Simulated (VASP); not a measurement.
Input of a VASP 6.6.1 run:

INCAR

```
SYSTEM = Ni
ALGO     = Normal         ! electronic algorithm
EDIFF    = 1E-6           ! SCF threshold, eV
ENCUT    = 600            ! plane-wave cutoff, eV
GGA_COMPAT= .FALSE.      
ISIF     = 2              ! what is computed and relaxed
ISMEAR   = 1              ! smearing method
LASPH    = .TRUE.         ! aspherical terms in the spheres
LCHARG   = .FALSE.        ! write CHGCAR
LREAL    = .FALSE.        ! projectors in reciprocal space
LWAVE    = .FALSE.        ! write WAVECAR
NBANDS   = 11             ! bands
NELM     = 120            ! most SCF steps
PREC     = Accurate       ! precision mode
SIGMA    = 0.6            ! smearing width, eV
```

The input KPOINTS:

```
k-points
0
G
  16 16 16
  0 0 0
```

Contents of POSCAR:

```
Ni
1.0
    0.0000000000      1.7104399105      1.7104399105
    1.7104399105      0.0000000000      1.7104399105
    1.7104399105      1.7104399105      0.0000000000
Ni
1
Direct
    0.0000000000      0.0000000000      0.0000000000
```

Potentials or basis: VASP PAW LDA potentials, release 64 (Ni).

The run is started by

```bash
$ cat potpaw_LDA.64/Ni/POTCAR > POTCAR
$ mpirun -np 1 vasp_std > vasp.out
```

Problem. Estimate the band gap on the k mesh.

Solution. Zero (band 5 reaches 10.32 eV, above the bottom of band 6 at 9.23 eV).

Problem. Predict the pressure.

Solution. -0.5 GPa.

Caveat: the run has no spin polarisation. Spin polarisation is off, so any magnetic state and its effect on volume and gap are missing.

Timing: the LDA single point behind this took 14 s of wall time on one MPI rank of Intel Xeon 6975P-C. The host was shared, so the time is rough.
